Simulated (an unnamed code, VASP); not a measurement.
## MgO in VASP and in the unnamed code

```xyz
4
Lattice="3.2945 0.0000 0.0000 -1.6473 2.8531 0.0000 0.0000 0.0000 17.5000" Properties=species:S:1:pos:R:3 pbc="T T T"
Mg    0.0000    1.9021    4.5000
Mg   -0.2745    2.3776    8.9000
O     1.6473    0.9510    4.5000
O     1.3727    1.4266    8.9000
```

Alike in both runs: task single point; functional PBE; dispersion D3(BJ); k mesh 9 × 9 × 1; occupations gaussian, width 0.05 eV; no spin polarisation.

|  | VASP | unnamed code |
| --- | --- | --- |
| version | VASP 6.6.1 | unnamed code |
| potentials or method | VASP PAW PBE potentials, release 64 (Mg, O), cutoff 520 eV | scalar-relativistic, plane waves, PAW |
| valence electrons in the cell | 16 | 32 |

The unnamed code gave:

```
gap on the k mesh at the Fermi level (eV) : 2.98
least direct gap on the mesh (eV)         : 3.35
rms of the force components (eV/Å)        : 0.022
```

Question: Estimate VASP's values.

Answer: gap on the k mesh at the Fermi level (eV): 2.96; least direct gap on the mesh (eV): 3.34; rms of the force components (eV/Å): 0.022.

VASP's potentials hold 16 valence electrons a cell and the unnamed code's 32, so a difference there can come from the potentials and not from the codes.

Cost of the runs:

|  | VASP | unnamed code |
| --- | --- | --- |
| wall time | not given | 6.6 s |
| run on | 1 core | 1 thread |
| processor | AMD EPYC 7R43 (Zen 3) | Intel Xeon 6975P-C (Granite Rapids) |
| launch command | `mpirun -np 1 vasp_std > vasp.out` | `dft run input.yaml --threads 1 --pin off --max-ram 3072MiB --backend cpu --events-out ev --progress --plain --runs-dir out` |

Each run was timed once on a host shared with other jobs, which can slow it. A run may also have computed things that aren't shown. The unnamed code was a development build.
